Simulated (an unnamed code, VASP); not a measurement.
**SbMo in VASP and in the unnamed code**

File INCAR:

```
SYSTEM = SbMo
  PREC = Accurate
  ENCUT = 520
  EDIFF = 1E-6
  ISMEAR = 0
  SIGMA = 0.05
  LREAL = .FALSE.
  LASPH = .TRUE.
  NELM = 100
  ALGO = Normal
  ISIF = 2
  LWAVE = .FALSE.
  LCHARG = .FALSE.
  GGA = PS
  NBANDS = 27
```

Contents of KPOINTS:

```
Automatic mesh
0
G
  10 10 6
  0 0 0
```

File POSCAR:

```
SbMo
1.0
    4.3007862046      0.0000000000      0.0000000000
   -2.1503931023      3.7245901095      0.0000000000
    0.0000000000      0.0000000000      5.2048745783
Mo Sb
2 2
Direct
    0.0000000000      0.0000000000      0.0000000000
    0.0000000000      0.0000000000      0.5038425518
    0.3333333333      0.6666666667      0.2500000000
    0.6666666667      0.3333333333      0.7500000000
```

Input for the unnamed code:

```yaml
crystal:
  lattice:
    - [4.3007862046, 0.0, 0.0]
    - [-2.1503931023, 3.7245901095, 0.0]
    - [0.0, 0.0, 5.2048745783]
  atoms:
    - { symbol: Mo, position: [0.0, 0.0, 0.0] }
    - { symbol: Mo, position: [0.0, 0.0, 0.5038425518] }
    - { symbol: Sb, position: [0.3333333333, 0.6666666667, 0.25] }
    - { symbol: Sb, position: [0.6666666667, 0.3333333333, 0.75] }
basis:
  ecutwfc: 420
  ecutrho_ratio: 4
kpoints:
  mp_grid: { grid: [10, 10, 6] }
hamiltonian:
  xc: pbesol
scf:
  occupations: { method: gaussian, width: 0.05 }
output:
  forces: true
  stress: true
  eigenvalues: true
```

Alike in both runs: task single point; functional PBEsol; k mesh 10 × 10 × 6; occupations gaussian, width 0.05 eV; no spin polarisation.

|  | VASP | unnamed code |
| --- | --- | --- |
| version | VASP 6.6.1 | unnamed code |
| potentials or method | VASP PAW PBE potentials, release 64 (Mo_sv, Sb), cutoff 520 eV | scalar-relativistic, plane waves, PAW |
| valence electrons in the cell | 38 | 58 |

The unnamed code gave:

| Property | Result |
| --- | --- |
| gap on the k mesh at the Fermi level (eV) | none |
| pressure (GPa) | 0.0 |
| traceless stress, the component that is largest in VASP (GPa) | -0.02 |
| rms of the force components (eV/Å) | 0.020 |

Question: Estimate VASP's values.

Answer: gap on the k mesh at the Fermi level (eV): none; pressure (GPa): 0.2; traceless stress, the component that is largest in VASP (GPa): 0.05; rms of the force components (eV/Å): 0.022.

VASP's potentials were made for PBE, not for PBEsol. Atom by atom the forces differ by 0.002 eV/Å (rms over components). A gap of «none» marks a metal or a gap that the smearing closes. VASP's potentials hold 38 valence electrons a cell and the unnamed code's 58, so a difference there can come from the potentials and not from the codes.

Neither program's run includes spin-orbit coupling.
